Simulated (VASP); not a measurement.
Set up this calculation in VASP 6.6.1, as the native input.

```yaml
Task: relaxation of the atoms
Functional: PBE
Potentials_or_basis: VASP PAW PBE potentials, release 64 (Mn_pv, B)
Cutoff: 450 eV
k_mesh: 7 × 7 × 1
Occupations: methfessel-paxton, width 0.05 eV
Spin: collinear spin, ferromagnetic start
Starting_moments: "[2.5, 2.5, 0.3] μB"
Dipole_correction: no
Further_INCAR_settings: ALGO = Normal; EDIFF = 1e-07; NELMDL = -8; IBRION = 2; EDIFFG = -0.01; NSW = 80
```

The structure of Mn2B lies in POSCAR:

```
Mn2B
1.0
    2.6180000000      0.0000000000      0.0000000000
   -1.3090000000      2.2672545071      0.0000000000
    0.0000000000      0.0000000000     13.0600000000
Mn B
2 1
Direct
    0.0000000000      0.0000000000      0.2000000000
    0.3333333333      0.6666666667      0.3636751149
    0.6666666667      0.3333333333      0.4831238132
```

One way to write it, as run:

INCAR

```
SYSTEM = Mn2B
ALGO = Normal
EDIFF = 1E-7
EDIFFG = -0.01
ENCUT = 450
GGA = PE
GGA_COMPAT = .FALSE.
IBRION = 2
ISIF = 2
ISMEAR = 1
ISPIN = 2
LASPH = .TRUE.
LCHARG = .FALSE.
LMAXMIX = 4
LORBIT = 11
LREAL = .FALSE.
LWAVE = .FALSE.
MAGMOM = 2.5 2.5 0.3
NELM = 200
NELMDL = -8
NELMIN = 4
NSW = 80
PREC = Accurate
SIGMA = 0.05
```

KPOINTS

```
k-points
0
G
  7 7 1
  0 0 0
```

Potentials or basis: VASP PAW PBE potentials, release 64 (Mn_pv, B).

The run is started by

```sh
$ cat potpaw_PBE.64/Mn_pv/POTCAR potpaw_PBE.64/B/POTCAR > POTCAR
$ mpirun -np 1 vasp_std > vasp.out
```

It gave:

```
Energy gained by relaxing                             : 154.4 meV/atom
Ionic steps                                           : 12
Net moment                                            : 3.27 μB per cell
Site moments                                          : Mn +2.82, +0.29; B -0.01 μB
Valence electrons inside the program's atomic spheres : Mn 11.64, 12.16; B 1.72
```

Caveat: the k points lie up to 0.40 Å⁻¹ apart; there is no dipole correction, which matters where the two faces differ.

Run time: 13 min on 1 thread of Oxide Virtual Turin-like Processor, on a shared host, peak memory 0.17 GiB.
